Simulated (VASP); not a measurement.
# InGa15P16 (a cell with a defect) in VASP: relaxation of the atoms with PBE

Aim: the relaxation of the atoms of InGa15P16 (a cell with a defect) with PBE.

All numbers are computed with VASP 6.6.1; they aren't measurements. Logs are shortened: lines on timing, memory, paths and dates and some standing lists are left out, and cuts for length are marked.

### 1 The cell of the first run

The cell holds a defect, 32 atoms: a = 9.535 Å, b = 9.535 Å, c = 9.535 Å, α = 109.47°, β = 109.47°, γ = 109.47°.

### 2 Relaxation of the atoms, PBE

Contents of INCAR:

```
SYSTEM = InGa15P16
PREC = Accurate
ENCUT = 520
EDIFF = 1E-6
ISMEAR = 0
SIGMA = 0.02
LREAL = Auto
LASPH = .True.
NELM = 100
ALGO = Normal
ISIF = 2
LWAVE = .False.
LCHARG = .False.
GGA = PE
IBRION = 2
NSW = 60
EDIFFG = -0.03
KPAR = 2
```

Contents of KPOINTS:

```
Automatic mesh
0
Gamma
  2 2 2
  0.5 0.5 0.5
```

Contents of POSCAR:

```
InGa15P16
1.0
   -5.5051169769      5.5051169769      5.5051169769
    5.5051169769     -5.5051169769      5.5051169769
    5.5051169769      5.5051169769     -5.5051169769
In Ga P
1 15 16
Direct
    0.5000000000      0.5000000000      0.0000000000
    0.5000000000      0.7500000000      0.7500000000
    0.5000000000      0.0000000000      0.5000000000
    0.7500000000      0.2500000000      0.0000000000
    0.5000000000      0.2500000000      0.2500000000
    0.7500000000      0.5000000000      0.7500000000
    0.7500000000      0.7500000000      0.5000000000
    0.0000000000      0.0000000000      0.0000000000
    0.7500000000      0.0000000000      0.2500000000
    0.0000000000      0.2500000000      0.7500000000
    0.0000000000      0.5000000000      0.5000000000
    0.2500000000      0.7500000000      0.0000000000
    0.0000000000      0.7500000000      0.2500000000
    0.2500000000      0.0000000000      0.7500000000
    0.2500000000      0.2500000000      0.5000000000
    0.2500000000      0.5000000000      0.2500000000
    0.2500000000      0.5000000000      0.0000000000
    0.2500000000      0.7500000000      0.7500000000
    0.2500000000      0.0000000000      0.5000000000
    0.5000000000      0.2500000000      0.0000000000
    0.2500000000      0.2500000000      0.2500000000
    0.5000000000      0.5000000000      0.7500000000
    0.5000000000      0.7500000000      0.5000000000
    0.7500000000      0.0000000000      0.0000000000
    0.5000000000      0.0000000000      0.2500000000
    0.7500000000      0.2500000000      0.7500000000
    0.7500000000      0.5000000000      0.5000000000
    0.0000000000      0.7500000000      0.0000000000
    0.7500000000      0.7500000000      0.2500000000
    0.0000000000      0.0000000000      0.7500000000
    0.0000000000      0.2500000000      0.5000000000
    0.0000000000      0.5000000000      0.2500000000
```

Potentials or basis: VASP PAW PBE potentials, release 64 (In_d, Ga_d, P).

Started as:

```
cat potpaw_PBE.64/In_d/POTCAR potpaw_PBE.64/Ga_d/POTCAR potpaw_PBE.64/P/POTCAR > POTCAR
mpirun -np 4 vasp_std > vasp.out
```

OUTCAR:

```text
SYSTEM = InGa15P16
   PREC = Accurate
   ENCUT = 520
   EDIFF = 1E-6
   ISMEAR = 0
   LREAL = Auto
   LASPH = .True.
   NELM = 100
   ISIF = 2
   GGA = PE
   IBRION = 2
   NSW = 60
   EDIFFG = -0.03

 ion  position               nearest neighbor table
   1  0.500  0.500  0.000-  17 2.38  20 2.38  22 2.38  29 2.38
   2  0.500  0.750  0.750-  18 2.38  22 2.38  23 2.38  24 2.38
   3  0.500  0.000  0.500-  19 2.38  23 2.38  25 2.38  26 2.38
   4  0.750  0.250  0.000-  20 2.38  24 2.38  26 2.38  32 2.38
   5  0.500  0.250  0.250-  20 2.38  21 2.38  25 2.38  27 2.38
   6  0.750  0.500  0.750-  22 2.38  26 2.38  27 2.38  28 2.38
[... 24 lines left out ...]
  31  0.000  0.250  0.500-   9 2.38  10 2.38  11 2.38  15 2.38
  32  0.000  0.500  0.250-   4 2.38  11 2.38  13 2.38  16 2.38

  LATTYP: Found a body centered cubic cell.
 ALAT       =    11.0102339538

  Lattice vectors:

 A1 = (  -5.5051169769,   5.5051169769,   5.5051169769)
 A2 = (   5.5051169769,  -5.5051169769,   5.5051169769)
 A3 = (   5.5051169769,   5.5051169769,  -5.5051169769)

Analysis of symmetry for initial positions (statically):
=====================================================================
 Subroutine PRICEL returns:
 Original cell was already a primitive cell.

 Routine SETGRP: Setting up the symmetry group for a
 body centered cubic supercell.

 Subroutine GETGRP returns: Found 24 space group operations
 (whereof  8 operations were pure point group operations)
 out of a pool of 48 trial point group operations.

The static configuration has the point symmetry D_2d.
 The point group associated with its full space group is T_d .

Analysis of symmetry for dynamics (positions and initial velocities):
=====================================================================
 Subroutine PRICEL returns:
 Original cell was already a primitive cell.

 Routine SETGRP: Setting up the symmetry group for a
 body centered cubic supercell.

 Subroutine GETGRP returns: Found 24 space group operations
 (whereof  8 operations were pure point group operations)
 out of a pool of 48 trial point group operations.

The dynamic configuration has the point symmetry D_2d.
 The point group associated with its full space group is T_d .

 Subroutine INISYM returns: Found 24 space group operations
 (whereof  8 operations are pure point group operations),
 and found     1 'primitive' translations

----------------------------------------------------------------------------------------

                                     Primitive cell

  volume of cell :     667.3592

  direct lattice vectors                    reciprocal lattice vectors
    -5.505116977  5.505116977  5.505116977     0.000000000  0.090824591  0.090824591
     5.505116977 -5.505116977  5.505116977     0.090824591  0.000000000  0.090824591
     5.505116977  5.505116977 -5.505116977     0.090824591  0.090824591  0.000000000

  length of vectors
     9.535142306  9.535142306  9.535142306     0.128445369  0.128445369  0.128445369

  position of ions in fractional coordinates (direct lattice)
     0.500000000  0.500000000  0.000000000
     0.500000000  0.750000000  0.750000000
     0.500000000  0.000000000  0.500000000
     0.750000000  0.250000000  0.000000000
     0.500000000  0.250000000  0.250000000
     0.750000000  0.500000000  0.750000000
[... 24 lines left out ...]
     0.000000000  0.250000000  0.500000000
     0.000000000  0.500000000  0.250000000

  ion indices of the primitive-cell ions
   primitive index   ion index
                 1           1
                 2           2
                 3           3
                 4           4
                 5           5
                 6           6
[... 24 lines left out ...]
                31          31
                32          32

----------------------------------------------------------------------------------------

 KPOINTS: Automatic mesh

Automatic generation of k-mesh.
 Grid dimensions read from file:
 generate k-points for:    2    2    2

 Generating k-lattice:

  Cartesian coordinates                     Fractional coordinates (reciprocal lattice)
     0.000000000  0.045412296  0.045412296     0.500000000  0.000000000  0.000000000
     0.045412296  0.000000000  0.045412296     0.000000000  0.500000000  0.000000000
     0.045412296  0.045412296  0.000000000     0.000000000  0.000000000  0.500000000

  Length of vectors
     0.064222684  0.064222684  0.064222684

  Shift w.r.t. Gamma in fractional coordinates (k-lattice)
     0.500000000  0.500000000  0.500000000

 Subroutine IBZKPT returns following result:
 ===========================================

 Found      2 irreducible k-points:

 Following reciprocal coordinates:
            Coordinates               Weight
  0.250000  0.250000  0.250000      2.000000
 -0.250000  0.250000  0.250000      6.000000
   k-points           NKPTS =      2   k-points in BZ     NKDIM =      2   number of bands    NBANDS=    172
   number of dos      NEDOS =    301   number of ions     NIONS =     32
   total plane-waves  NPLWV = 373248
   dimension x,y,z NGX =    72 NGY =   72 NGZ =   72
   dimension x,y,z NGXF=   144 NGYF=  144 NGZF=  144
   ions per type =               1  15  16
   NGX,Y,Z   is equivalent  to a cutoff of  12.55, 12.55, 12.55 a.u.
   NGXF,Y,Z  is equivalent  to a cutoff of  25.11, 25.11, 25.11 a.u.
 SYSTEM =  InGa15P16
   PREC   = accura    normal or accurate (medium, high low for compatibility)
   ISTART =      0    job   : 0-new  1-cont  2-samecut
   ICHARG =      2    charge: 1-file 2-atom 10-const
   ISPIN  =      1    spin polarized calculation?
   LNONCOLLINEAR =      F non collinear calculations
   LSORBIT =      F    spin-orbit coupling
   LASPH  =      T    aspherical Exc in radial PAW
   ENCUT  =  520.0 eV  38.22 Ry    6.18 a.u.  17.73 17.73 17.73*2*pi/ulx,y,z
   NELM   =    100;   NELMIN=  2; NELMDL= -5     # of ELM steps
   EDIFF  = 0.1E-05   stopping-criterion for ELM
   LREAL  =      T    real-space projection
   EDIFFG = -.3E-01   stopping-criterion for IOM
   NSW    =     60    number of steps for IOM
   IBRION =      2    ionic relax: 0-MD 1-quasi-New 2-CG
   NFREE  =      1    steps in history (QN), initial steepest desc. (CG)
   ISIF   =      2    stress and relaxation
   ISYM   =      2    0-nonsym 1-usesym 2-fastsym
   POTIM  = 0.5000    time-step for ionic-motion
   TEBEG  =    0.0;   TEEND  =   0.0 temperature during run
   PSTRESS=    0.0 pullay stress
   NELECT =     288.0000    total number of electrons
   NUPDOWN=      -1.0000    fix difference up-down
   EMIN   =  10.00;   EMAX   =-10.00  energy-range for DOS
   EFERMI =   0.00;   METHOD = LEGACY
   ISMEAR =     0;   SIGMA  =   0.02  broadening in eV -4-tet -1-fermi 0-gaus
   EFERMI_NEDOS =   21; number of points for ismear=-14 and -15
   IALGO  =     38    algorithm
   IMIX   =      4    mixing-type and parameters
     AMIX     =   0.40;   BMIX     =  1.00
     AMIX_MAG =   1.60;   BMIX_MAG =  1.00
  volume/ion in A,a.u.               =      20.85       140.74
  Fermi-wavevector in a.u.,A,eV,Ry     =   1.237141  2.337857 20.823951  1.530517
  Thomas-Fermi vector in A             =   2.371720
   LORBIT       =      0    0 simple, 1 ext, 2 COOP (PROOUT), +10 PAW based schemes
   GGA     = PE    functional components
   LHFCALC =     F    Hartree Fock is set to
   AEXX    =    0.0000 exact exchange contribution
   IVDW    =     0    specifies the selected vdW correction
   LEPSILON=     F    determine dielectric tensor
   LRPA    =     F    only Hartree local field effects (RPA)
 conjugate gradient relaxation of ions
 non-spin polarized calculation
 Gauss-broadening in eV      SIGMA  =   0.02
  energy-cutoff  :      520.00
  volume of cell :      667.36
 maximum number of plane-waves:     17968
 NGX is ok and might be reduce to    70

--------------------------------------- Ionic step        1  -------------------------------------------

 number of electron     288.0000146 magnetization

 Free energy of the ion-electron system (eV)
  ---------------------------------------------------
  ext. energy  EPLUGINS =         0.00000000
  ---------------------------------------------------
  free energy    TOTEN  =      -144.65790471 eV

  energy without entropy =     -144.65790471  energy(sigma->0) =     -144.65790471

------------------------ aborting loop because EDIFF is reached ----------------------------------------

  FORCE on cell =-STRESS in cart. coord.  units (eV):
  Direction    XX          YY          ZZ          XY          YZ          ZX
  --------------------------------------------------------------------------------------
  -------------------------------------------------------------------------------------
  Total        6.2215424      6.2215424      6.2215424     -0.0000000      0.0000000      0.0000000
  in kB       14.9365054     14.9365054     14.9365054     -0.0000000      0.0000000      0.0000000
  external PRESSURE =      14.9365054 kB  Pullay stress =       0.0000000 kB
[... 381 lines left out ...]
  energy  without entropy=     -145.1110072355  energy(sigma->0) =     -145.11100724

--------------------------------------- Ionic step        7  -------------------------------------------

 number of electron     288.0000033 magnetization

 Free energy of the ion-electron system (eV)
  ---------------------------------------------------
  ext. energy  EPLUGINS =         0.00000000
  ---------------------------------------------------
  free energy    TOTEN  =      -145.11452236 eV

  energy without entropy =     -145.11452236  energy(sigma->0) =     -145.11452236

 E-fermi :   4.1362     XC(G=0):  -9.7266

 val. band max:        3.9984079031   @ k =   0.2500   0.2500   0.2500
 cond. band min:       6.2210911638   @ k =  -0.2500   0.2500   0.2500
 fundamental gap:      2.2226832607
 Fermi energy:         4.1361877981

 k-point     1 :       0.2500    0.2500    0.2500
  band No.  band energies     occupation
      1     -10.0745      2.00000
      2     -10.0714      2.00000
      3     -10.0714      2.00000
      4     -10.0714      2.00000
      5     -10.0695      2.00000
      6     -10.0695      2.00000
[... 148 lines left out ...]
    155       7.0790      0.00000
    156       7.0790      0.00000

 k-point     2 :      -0.2500    0.2500    0.2500
  band No.  band energies     occupation
      1     -10.0833      2.00000
      2     -10.0833      2.00000
      3     -10.0797      2.00000
      4     -10.0687      2.00000
      5     -10.0670      2.00000
      6     -10.0670      2.00000
[... 148 lines left out ...]
    155       7.4823      0.00000
    156       7.7807      0.00000
 [bands above 156 left out]

------------------------ aborting loop because EDIFF is reached ----------------------------------------

  FORCE on cell =-STRESS in cart. coord.  units (eV):
  Direction    XX          YY          ZZ          XY          YZ          ZX
  --------------------------------------------------------------------------------------
  -------------------------------------------------------------------------------------
  Total        5.1868115      5.1868115      5.1868115     -0.0000000     -0.0000000      0.0000000
  in kB       12.4523525     12.4523525     12.4523525     -0.0000000     -0.0000000      0.0000000
  external PRESSURE =      12.4523525 kB  Pullay stress =       0.0000000 kB
[... 47 lines left out ...]
  FREE ENERGIE OF THE ION-ELECTRON SYSTEM (eV)
  ---------------------------------------------------
  free  energy   TOTEN  =      -145.1145223621 eV

  energy  without entropy=     -145.1145223621  energy(sigma->0) =     -145.11452236

 reached required accuracy - stopping structural energy minimisation
```

Wall time 16 min (4 MPI ranks of Intel Xeon Platinum 8259CL at 2.50GHz (Skylake/Cascade Lake), shared host); peak memory 0.59 GiB.

Results:

```yaml
Free_energy: -145.1145 eV
Energy_gained_by_relaxing: 14.3 meV/atom
Ionic_steps: 7
Pressure_after_relaxing: 1.2 GPa
Largest_force_after_relaxing: 0.029 eV/Å
Band_gap_on_the_k_mesh: 2.22 eV
```

Forces in eV/Å, atoms in the order of the input:
```
In   0.000  0.000  0.000
Ga  -0.024 -0.001  0.001
Ga   0.000  0.000  0.000
Ga  -0.001  0.001 -0.024
Ga  -0.024  0.001 -0.001
Ga  -0.001 -0.024  0.001
Ga   0.001  0.001  0.024
Ga   0.000  0.000  0.000
Ga   0.001  0.024  0.001
Ga   0.024 -0.001 -0.001
Ga   0.000  0.000  0.000
Ga   0.001 -0.001 -0.024
Ga   0.024  0.001  0.001
Ga  -0.001  0.024 -0.001
Ga  -0.001 -0.001  0.024
Ga   0.001 -0.024 -0.001
P    0.001 -0.001 -0.001
P   -0.015  0.020 -0.015
P    0.020  0.015  0.015
P   -0.001  0.001 -0.001
P   -0.015 -0.015  0.020
P   -0.001 -0.001  0.001
P   -0.020 -0.015  0.015
P   -0.015  0.015 -0.020
P   -0.020  0.015 -0.015
P    0.020 -0.015 -0.015
P   -0.015 -0.020  0.015
P    0.015 -0.015 -0.020
P    0.001  0.001  0.001
P    0.015  0.015  0.020
P    0.015  0.020  0.015
P    0.015 -0.020 -0.015
```

The path:
```tsv
step	energy change (eV)	largest force (eV/Å)	pressure (GPa)
1	0.0000	1.7915	1.49
2	-0.3762	0.4327	1.32
3	-0.4049	0.2598	1.28
4	-0.4410	0.1293	1.27
5	-0.4530	0.0831	1.25
6	-0.4531	0.0779	1.24
7	-0.4566	0.0289	1.25
```

Final structure:
```xyz
32
Lattice="-5.5051 5.5051 5.5051 5.5051 -5.5051 5.5051 5.5051 5.5051 -5.5051" Properties=species:S:1:pos:R:3 pbc="T T T"
In    0.0000    0.0000    5.5051
Ga    5.5091    2.7316    2.7735
Ga    5.5051    0.0000    5.5051
Ga   -2.7735    2.7735    5.5091
Ga    0.0040    2.7735    2.7316
Ga    2.7316    5.5091    2.7735
Ga    2.7735    2.7735    5.5011
Ga    5.5051   -5.5051    5.5051
Ga   -2.7316    5.5011    2.7735
Ga   -0.0040    8.2367    2.7316
Ga    5.5051    0.0000    0.0000
Ga    2.7735   -2.7735    5.5091
Ga    5.5011   -2.7316    2.7735
Ga    8.2367   -0.0040    2.7316
Ga    2.7316    2.7316   -0.0040
Ga    2.7735    0.0040    2.7316
P     6.9594    4.0509   -1.4543
P     6.8718    1.3743    1.3667
P     1.3743    4.1384   -1.3667
P    -1.4543    1.4543    4.0509
P     1.3667    1.3667    1.3743
P     4.0509    4.0509    1.4543
P     4.1308    1.3667    4.1384
P     6.8718    4.1384    4.1308
P     4.1308   -1.3667    6.8718
P     1.3743    6.8718    1.3667
P     1.3667    4.1308    4.1384
P    -1.3667    1.3667    9.6359
P     1.4543    1.4543    6.9594
P     4.1384    4.1384   -4.1308
P     4.1384    1.3743   -1.3667
P    -1.3667    4.1308    6.8718
```

Caveat: spin-orbit coupling is left out, which moves the levels of the heavy elements.
